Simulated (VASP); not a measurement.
# HfN in VASP: a series of runs

HfN is run at these levels: r2SCAN; tasks: single point.

All numbers are computed with VASP 6.6.1; they aren't measurements. Logs are shortened: lines on timing, memory, paths and dates and some standing lists are left out, and cuts for length are marked.

## 1. The cell of the first run

The cell holds a slab with vacuum, 6 atoms: a = 3.200 Å, b = 3.200 Å, c = 20.526 Å, α = 90.00°, β = 90.00°, γ = 90.00°.

## 2. Single point, r2SCAN

Input file POSCAR:

```
HfN
1.0
    3.2000541873      0.0000000000      0.0000000000
    0.0000000000      3.2000541873      0.0000000000
    0.0000000000      0.0000000000     20.5256000000
Hf N
3 3
Direct
    0.2500000000      0.2500000000      0.3897581549
    0.7500000000      0.7500000000      0.5000000000
    0.2500000000      0.2500000000      0.6102418451
    0.7500000000      0.7500000000      0.3897581549
    0.2500000000      0.2500000000      0.5000000000
    0.7500000000      0.7500000000      0.6102418451
```

Input file INCAR.step1:

```
ALGO = Normal
DIPOL = 0.5 0.5 0.500
EDIFF = 1E-4
ENCUT = 520
GGA = PE
IDIPOL = 3
ISMEAR = -1
LASPH = T
LCHARG = F
LDIPOL = T
LREAL = F
LWAVE = T
NBANDS = 32
NELM = 80
PREC = Accurate
SIGMA = 0.1
```

Input file INCAR.step2:

```
ALGO = Normal
DIPOL = 0.5 0.5 0.500
EDIFF = 1E-6
ENCUT = 520
IDIPOL = 3
ISIF = 2
ISMEAR = -1
ISTART = 1
LASPH = T
LCHARG = F
LDIPOL = T
LMIXTAU = T
LREAL = F
LWAVE = F
METAGGA = R2SCAN
NBANDS = 32
NELM = 80
PREC = Accurate
SIGMA = 0.1
```

Input file KPOINTS:

```
k-points
0
Gamma
  13 13 1
```

Potentials or basis: VASP PAW PBE potentials, release 64 (Hf_pv, N).

Launch:

```bash
$ cat potpaw_PBE.64/Hf_pv/POTCAR potpaw_PBE.64/N/POTCAR > POTCAR
$ cp INCAR.step1 INCAR
$ mpirun -np 1 vasp_std > vasp.out
$ cp INCAR.step2 INCAR
$ mpirun -np 1 vasp_std > vasp.out
```

OUTCAR:

```text
EDIFF = 1E-6
   ENCUT = 520
   ISIF = 2
   ISMEAR = -1
   ISTART = 1
   LASPH = T
   LREAL = F
   METAGGA = R2SCAN
   NELM = 80
   PREC = Accurate

 ion  position               nearest neighbor table
   1  0.250  0.250  0.390-   5 2.26   4 2.26   4 2.26   4 2.26   4 2.26   2 3.20   2 3.20   2 3.20
                             2 3.20
   2  0.750  0.750  0.500-   4 2.26   6 2.26   5 2.26   5 2.26   5 2.26   5 2.26   3 3.20   3 3.20
                             1 3.20   3 3.20   1 3.20   1 3.20   3 3.20   1 3.20
   3  0.250  0.250  0.610-   5 2.26   6 2.26   6 2.26   6 2.26   6 2.26   2 3.20   2 3.20   2 3.20
                             2 3.20
   4  0.750  0.750  0.390-   2 2.26   1 2.26   1 2.26   1 2.26   1 2.26
   5  0.250  0.250  0.500-   1 2.26   3 2.26   2 2.26   2 2.26   2 2.26   2 2.26
   6  0.750  0.750  0.610-   2 2.26   3 2.26   3 2.26   3 2.26   3 2.26

  LATTYP: Found a simple tetragonal cell.
 ALAT       =     3.2000541873
 C/A-ratio  =     6.4141413859

  Lattice vectors:

 A1 = (   3.2000541873,   0.0000000000,   0.0000000000)
 A2 = (   0.0000000000,   3.2000541873,   0.0000000000)
 A3 = (   0.0000000000,   0.0000000000,  20.5256000000)

Analysis of symmetry for initial positions (statically):
=====================================================================
 Subroutine PRICEL returns:
 Original cell was already a primitive cell.

 Routine SETGRP: Setting up the symmetry group for a
 simple tetragonal supercell.

 Subroutine GETGRP returns: Found 16 space group operations
 (whereof  4 operations were pure point group operations)
 out of a pool of 16 trial point group operations.

The static configuration has the point symmetry C_2v.
 The point group associated with its full space group is D_4h.

Analysis of symmetry for dynamics (positions and initial velocities):
=====================================================================
 Subroutine PRICEL returns:
 Original cell was already a primitive cell.

 Routine SETGRP: Setting up the symmetry group for a
 simple tetragonal supercell.

 Subroutine GETGRP returns: Found 16 space group operations
 (whereof  4 operations were pure point group operations)
 out of a pool of 16 trial point group operations.

The dynamic configuration has the point symmetry C_2v.
 The point group associated with its full space group is D_4h.

 Subroutine INISYM returns: Found 16 space group operations
 (whereof  4 operations are pure point group operations),
 and found     1 'primitive' translations

----------------------------------------------------------------------------------------

                                     Primitive cell

  volume of cell :     210.1893

  direct lattice vectors                    reciprocal lattice vectors
     3.200054187  0.000000000  0.000000000     0.312494708  0.000000000  0.000000000
     0.000000000  3.200054187  0.000000000     0.000000000  0.312494708  0.000000000
     0.000000000  0.000000000 20.525600000     0.000000000  0.000000000  0.048719648

  length of vectors
     3.200054187  3.200054187 20.525600000     0.312494708  0.312494708  0.048719648

  position of ions in fractional coordinates (direct lattice)
     0.250000000  0.250000000  0.389758155
     0.750000000  0.750000000  0.500000000
     0.250000000  0.250000000  0.610241845
     0.750000000  0.750000000  0.389758155
     0.250000000  0.250000000  0.500000000
     0.750000000  0.750000000  0.610241845

  ion indices of the primitive-cell ions
   primitive index   ion index
                 1           1
                 2           2
                 3           3
                 4           4
                 5           5
                 6           6

----------------------------------------------------------------------------------------

 KPOINTS: k-points

Automatic generation of k-mesh.
 Grid dimensions read from file:
 generate k-points for:   13   13    1

 Generating k-lattice:

  Cartesian coordinates                     Fractional coordinates (reciprocal lattice)
     0.024038054  0.000000000  0.000000000     0.076923077  0.000000000  0.000000000
     0.000000000  0.024038054  0.000000000     0.000000000  0.076923077  0.000000000
     0.000000000  0.000000000  0.048719648     0.000000000  0.000000000  1.000000000

  Length of vectors
     0.024038054  0.024038054  0.048719648

  Shift w.r.t. Gamma in fractional coordinates (k-lattice)
     0.000000000  0.000000000  0.000000000

 Subroutine IBZKPT returns following result:
 ===========================================

 Found     28 irreducible k-points:

 Following reciprocal coordinates:
            Coordinates               Weight
  0.000000  0.000000  0.000000      1.000000
  0.076923  0.000000  0.000000      4.000000
  0.153846  0.000000  0.000000      4.000000
  0.230769  0.000000  0.000000      4.000000
  0.307692  0.000000  0.000000      4.000000
  0.384615  0.000000  0.000000      4.000000
[... 16 lines left out ...]
  0.307692  0.307692  0.000000      4.000000
  0.384615  0.307692  0.000000      8.000000
 [... further k-points ...]
   k-points           NKPTS =     28   k-points in BZ     NKDIM =     28   number of bands    NBANDS=     32
   number of dos      NEDOS =    301   number of ions     NIONS =      6
   total plane-waves  NPLWV =  92160
   dimension x,y,z NGX =    24 NGY =   24 NGZ =  160
   dimension x,y,z NGXF=    48 NGYF=   48 NGZF=  320
   ions per type =               3   3
   NGX,Y,Z   is equivalent  to a cutoff of  12.47, 12.47, 12.96 a.u.
   NGXF,Y,Z  is equivalent  to a cutoff of  24.94, 24.94, 25.92 a.u.
 SYSTEM =  unknown system
   PREC   = accura    normal or accurate (medium, high low for compatibility)
   ISTART =      1    job   : 0-new  1-cont  2-samecut
   ICHARG =      0    charge: 1-file 2-atom 10-const
   ISPIN  =      1    spin polarized calculation?
   LNONCOLLINEAR =      F non collinear calculations
   LSORBIT =      F    spin-orbit coupling
   LASPH  =      T    aspherical Exc in radial PAW
   ENCUT  =  520.0 eV  38.22 Ry    6.18 a.u.   5.95  5.95 38.16*2*pi/ulx,y,z
   NELM   =     80;   NELMIN=  2; NELMDL=  0     # of ELM steps
   EDIFF  = 0.1E-05   stopping-criterion for ELM
   LREAL  =      F    real-space projection
   EDIFFG = 0.1E-04   stopping-criterion for IOM
   NSW    =      0    number of steps for IOM
   IBRION =     -1    ionic relax: 0-MD 1-quasi-New 2-CG
   NFREE  =      0    steps in history (QN), initial steepest desc. (CG)
   ISIF   =      2    stress and relaxation
   ISYM   =      2    0-nonsym 1-usesym 2-fastsym
   POTIM  = 0.5000    time-step for ionic-motion
   TEBEG  =    0.0;   TEEND  =   0.0 temperature during run
   PSTRESS=    0.0 pullay stress
   NELECT =      45.0000    total number of electrons
   NUPDOWN=      -1.0000    fix difference up-down
   EMIN   =  10.00;   EMAX   =-10.00  energy-range for DOS
   EFERMI =   0.00;   METHOD = LEGACY
   ISMEAR =    -1;   SIGMA  =   0.10  broadening in eV -4-tet -1-fermi 0-gaus
   EFERMI_NEDOS =   21; number of points for ismear=-14 and -15
   IALGO  =     38    algorithm
   IMIX   =      4    mixing-type and parameters
     AMIX     =   0.40;   BMIX     =  1.00
     AMIX_MAG =   1.60;   BMIX_MAG =  1.00
  volume/ion in A,a.u.               =      35.03       236.40
  Fermi-wavevector in a.u.,A,eV,Ry     =   0.979360  1.850721 13.049962  0.959145
  Thomas-Fermi vector in A             =   2.110207
   LORBIT       =      0    0 simple, 1 ext, 2 COOP (PROOUT), +10 PAW based schemes
   METAGGA = R2SCAN    functional components
   LHFCALC =     F    Hartree Fock is set to
   AEXX    =    0.0000 exact exchange contribution
   IVDW    =     0    specifies the selected vdW correction
   LEPSILON=     F    determine dielectric tensor
   LRPA    =     F    only Hartree local field effects (RPA)
 non-spin polarized calculation
  energy-cutoff  :      520.00
  volume of cell :      210.19
 maximum number of plane-waves:      5708
 NGX is ok and might be reduce to    24
   NGX = 11   NGY = 11   NGZ = 77

 number of electron      44.9999993 magnetization

 dipolmoment           0.000000      0.000000      0.000000 electrons x Angstroem

 Free energy of the ion-electron system (eV)
  ---------------------------------------------------
  ext. energy  EPLUGINS =         0.00000000
  ---------------------------------------------------
  free energy    TOTEN  =      -172.28787263 eV

  energy without entropy =     -172.20736509  energy(sigma->0) =     -172.24761886

 E-fermi :   0.9517     XC(G=0):  -5.5809

 val. band max:        0.9469174588   @ k =   0.2308   0.0769   0.0000
 cond. band min:       1.0065421422   @ k =   0.1538   0.0000   0.0000
 fundamental gap:      0.0596246835
 Fermi energy:         0.9516661976

 k-point     1 :       0.0000    0.0000    0.0000
  band No.  band energies     occupation
      1     -32.6090      2.00000
      2     -32.5361      2.00000
      3     -32.0697      2.00000
      4     -32.0697      2.00000
      5     -32.0406      2.00000
      6     -32.0406      2.00000
[... 24 lines left out ...]
     31       3.5526      0.00000
     32       3.6635      0.00000

 k-point     2 :       0.0769    0.0000    0.0000
  band No.  band energies     occupation
      1     -32.6028      2.00000
      2     -32.5396      2.00000
      3     -32.0969      2.00000
      4     -32.0828      2.00000
      5     -32.0646      2.00000
      6     -32.0369      2.00000
[... 24 lines left out ...]
     31       3.6107      0.00000
     32       3.7722      0.00000

 k-point     3 :       0.1538    0.0000    0.0000
  band No.  band energies     occupation
      1     -32.5858      2.00000
      2     -32.5512      2.00000
      3     -32.1854      2.00000
      4     -32.1716      2.00000
      5     -32.0502      2.00000
      6     -32.0268      2.00000
[... 24 lines left out ...]
     31       3.8626      0.00000
     32       4.5657      0.00000

 k-point     4 :       0.2308    0.0000    0.0000
  band No.  band energies     occupation
      1     -32.5739      2.00000
      2     -32.5627      2.00000
      3     -32.3122      2.00000
      4     -32.2752      2.00000
      5     -32.0298      2.00000
      6     -32.0125      2.00000
[... 24 lines left out ...]
     31       4.2545      0.00000
     32       4.8873      0.00000

 k-point     5 :       0.3077    0.0000    0.0000
  band No.  band energies     occupation
      1     -32.6074      2.00000
      2     -32.5458      2.00000
      3     -32.4274      2.00000
      4     -32.3839      2.00000
      5     -32.0077      2.00000
      6     -31.9972      2.00000
[... 584 lines left out ...]
     31       5.0110      0.00000
     32       5.0116      0.00000

 k-point    22 :       0.4615    0.2308    0.0000
  band No.  band energies     occupation
      1     -32.5866      2.00000
      2     -32.5310      2.00000
      3     -32.4909      2.00000
      4     -32.4538      2.00000
      5     -32.2203      2.00000
      6     -32.1735      2.00000
[... 24 lines left out ...]
     31       5.2674      0.00000
     32       5.3376      0.00000

 k-point    23 :       0.3077    0.3077    0.0000
  band No.  band energies     occupation
      1     -32.5474      2.00000
      2     -32.4758      2.00000
      3     -32.3732      2.00000
      4     -32.3475      2.00000
      5     -32.3330      2.00000
      6     -32.2929      2.00000
[... 24 lines left out ...]
     31       4.9203      0.00000
     32       4.9647      0.00000

 k-point    24 :       0.3846    0.3077    0.0000
  band No.  band energies     occupation
      1     -32.5411      2.00000
      2     -32.4623      2.00000
      3     -32.4284      2.00000
      4     -32.4263      2.00000
      5     -32.3281      2.00000
      6     -32.2922      2.00000
[... 24 lines left out ...]
     31       5.2268      0.00000
     32       5.4611      0.00000

 [... further k-points ...]

------------------------ aborting loop because EDIFF is reached ----------------------------------------

 vacuum level on the upper side and lower side of the slab       (xc-potential included)        -0.052        -0.052

  FORCE on cell =-STRESS in cart. coord.  units (eV):
  Direction    XX          YY          ZZ          XY          YZ          ZX
  --------------------------------------------------------------------------------------
  -------------------------------------------------------------------------------------
  Total       -7.9068430     -7.9068430     -3.0914985     -0.0000000      0.0000000      0.0000000
  in kB      -60.2702751    -60.2702751    -23.5650897     -0.0000000      0.0000000      0.0000000
  external PRESSURE =     -48.0352133 kB  Pullay stress =       0.0000000 kB

 VOLUME and BASIS-vectors are now :
 -----------------------------------------------------------------------------
  energy-cutoff  :      520.00
  volume of cell :      210.19
      direct lattice vectors                 reciprocal lattice vectors
     3.200054187  0.000000000  0.000000000     0.312494708  0.000000000  0.000000000
     0.000000000  3.200054187  0.000000000     0.000000000  0.312494708  0.000000000
     0.000000000  0.000000000 20.525600000     0.000000000  0.000000000  0.048719648

 POSITION                                       TOTAL-FORCE (eV/Angst)
 -----------------------------------------------------------------------------------
      0.80001      0.80001      8.00002         0.000000     -0.000000      1.484214
      2.40004      2.40004     10.26280        -0.000000      0.000000      0.000000
      0.80001      0.80001     12.52558        -0.000000      0.000000     -1.484214
      2.40004      2.40004      8.00002        -0.000000     -0.000000     -0.812176
      0.80001      0.80001     10.26280         0.000000      0.000000      0.000000
      2.40004      2.40004     12.52558         0.000000     -0.000000      0.812176
 -----------------------------------------------------------------------------------
    total drift:                                0.000000      0.000000      0.000000

  FREE ENERGIE OF THE ION-ELECTRON SYSTEM (eV)
  ---------------------------------------------------
  free  energy   TOTEN  =      -172.2878726268 eV

  energy  without entropy=     -172.2073650880  energy(sigma->0) =     -172.24761886

 vacuum level on the upper side and lower side of the slab         3.859         3.859
```

Run time: 10 min. Hardware: 1 thread of Intel Xeon 6975P-C (Granite Rapids), shared host; peak memory 0.41 GiB.

What came out:

| Quantity | Value |
| --- | --- |
| Free energy | -172.2879 eV |
| Largest force | 1.484 eV/Å |
| Band gap on the k mesh | zero (an odd number of electrons rules out a gap without spin polarisation) |

Forces in eV/Å, atoms in the order of the input:
```
Hf   0.000  0.000  1.484
Hf   0.000  0.000  0.000
Hf   0.000  0.000 -1.484
N    0.000  0.000 -0.812
N    0.000  0.000  0.000
N    0.000  0.000  0.812
```

Caveat: the PAW data sets were made with another functional, which shifts forces and pressure a little; spin-orbit coupling is left out, which moves the levels of the heavy elements.

## 3. Single point, r2SCAN

Input file POSCAR:

```
HfN
1.0
    3.2000541873      0.0000000000      0.0000000000
    0.0000000000      3.2000541873      0.0000000000
    0.0000000000      0.0000000000     20.5256000000
Hf N
3 3
Direct
    0.2500000000      0.2500000000      0.3960535220
    0.7500000000      0.7500000000      0.5000000286
    0.2500000000      0.2500000000      0.6039464183
    0.7500000000      0.7500000000      0.3853803642
    0.2500000000      0.2500000000      0.4999999793
    0.7500000000      0.7500000000      0.6146196876
```

Input file INCAR.step1:

```
PREC = Accurate
ENCUT = 520
ISMEAR = -1
SIGMA = 0.1
LREAL = F
LASPH = T
NELM = 100
LDIPOL = T
IDIPOL = 3
DIPOL = 0.5 0.5 0.500
NBANDS = 32
GGA = PE
ALGO = Normal
EDIFF = 1E-4
LWAVE = T
LCHARG = F
```

Input file INCAR.step2:

```
PREC = Accurate
ENCUT = 520
EDIFF = 1E-6
ISMEAR = -1
SIGMA = 0.1
LREAL = F
LASPH = T
NELM = 100
ALGO = Normal
ISIF = 2
LWAVE = F
LCHARG = F
LDIPOL = T
IDIPOL = 3
DIPOL = 0.5 0.5 0.500
METAGGA = R2SCAN
LMIXTAU = T
NBANDS = 32
ISTART = 1
```

Input file KPOINTS:

```
regular mesh
0
Gamma
  13 13 1
```

Potentials or basis: VASP PAW PBE potentials, release 64 (Hf_pv, N).

Launch:

```bash
$ cat potpaw_PBE.64/Hf_pv/POTCAR potpaw_PBE.64/N/POTCAR > POTCAR
$ cp INCAR.step1 INCAR
$ mpirun -np 1 vasp_std > vasp.out
$ cp INCAR.step2 INCAR
$ mpirun -np 1 vasp_std > vasp.out
```

It took 11 min on 1 thread of Intel Xeon 6975P-C (Granite Rapids), shared host; peak memory 0.43 GiB.

The run converged. Its results:

```yaml
Free_energy: -172.5966 eV
Largest_force: 0.092 eV/Å
Band_gap_on_the_k_mesh: zero (an odd number of electrons rules out a gap without spin polarisation)
```

Forces on the atoms (eV/Å):
```
Hf   0.000  0.000  0.092
Hf   0.000  0.000  0.000
Hf   0.000  0.000 -0.092
N    0.000  0.000  0.062
N    0.000  0.000  0.000
N    0.000  0.000 -0.062
```

Levels at points of the mesh, in eV from the Fermi level:
```csv
k point,band 21,band 22,band 23,band 24,band 25,band 26
"(0.00, 0.00, 0.00)",-2.99,-2.99,-2.11,-0.53,-0.03,0.27
```

Caveat: the PAW data sets were made with another functional, which shifts forces and pressure a little; spin-orbit coupling is left out, which moves the levels of the heavy elements.

(Continued in part 2 of 2.)
